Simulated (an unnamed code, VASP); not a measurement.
## Cd3In3O2 in VASP and in the unnamed code

```xyz
8
Lattice="3.3237 -0.0006 0.0005 -1.6624 2.8812 -0.0023 0.0032 -0.0121 17.2054" Properties=species:S:1:pos:R:3 pbc="T T T"
Cd   -0.0009    1.9254    3.3330
Cd    1.6631    0.9447   13.8706
Cd   -1.6618    2.8794    8.6006
In    0.0001   -0.0010   -0.0002
In    0.0074    1.9094   11.3012
In    1.6595    0.9566    5.9026
O    -0.0003    1.9199    1.1021
O     1.6656    0.9462   16.1013
```

Change from the starting cell: cell x1, atoms moved at random (sigma 0.15 Å) and cell strained at random (1.5 %), then relaxed without symmetry.

Alike in both runs: functional PBE; k mesh 6 × 6 × 2; occupations gaussian, width 0.2 eV; no spin polarisation.

The unnamed code relaxed the structure, and its values are those at the end. VASP's run is a single point on that final structure, the one shown.

|  | VASP | unnamed code |
| --- | --- | --- |
| version | VASP 6.6.1 | unnamed code |
| potentials or method | VASP PAW PBE potentials, release 64 (Cd, In_d, O) | scalar-relativistic, plane waves, PAW |
| plane-wave cutoff (eV) | 520 | 420 |
| valence electrons in the cell | 87 | 111 |

```tsv
	VASP	unnamed code	unnamed code less VASP
gap on the k mesh at the Fermi level (eV)	none	none	-
pressure (GPa)	0.2	0.0	-0.24
rms of the force components (eV/Å)	0.023	0.002	-0.0207
```

A gap of «none» marks a metal or a gap that the smearing closes. With one functional, cell and mesh, what is left measures potentials, basis and numerics. VASP's potentials hold 87 valence electrons a cell and the unnamed code's 111, so a difference there can come from the potentials and not from the codes.

The k mesh is coarse, so the values compare programs but aren't converged.

Cost of the runs:

- unnamed code: 128 s of wall time on 1 thread of an Intel Xeon 6975P-C (Granite Rapids), started by `dft run input.yaml --threads 1 --pin off --max-ram 2560MiB --backend cpu --events-out ev --progress --plain --runs-dir out`.

Each time is that of a single run on a shared host, so it is rough. The unnamed code's time covers its whole relaxation, of 7 steps. The unnamed code was a development build.
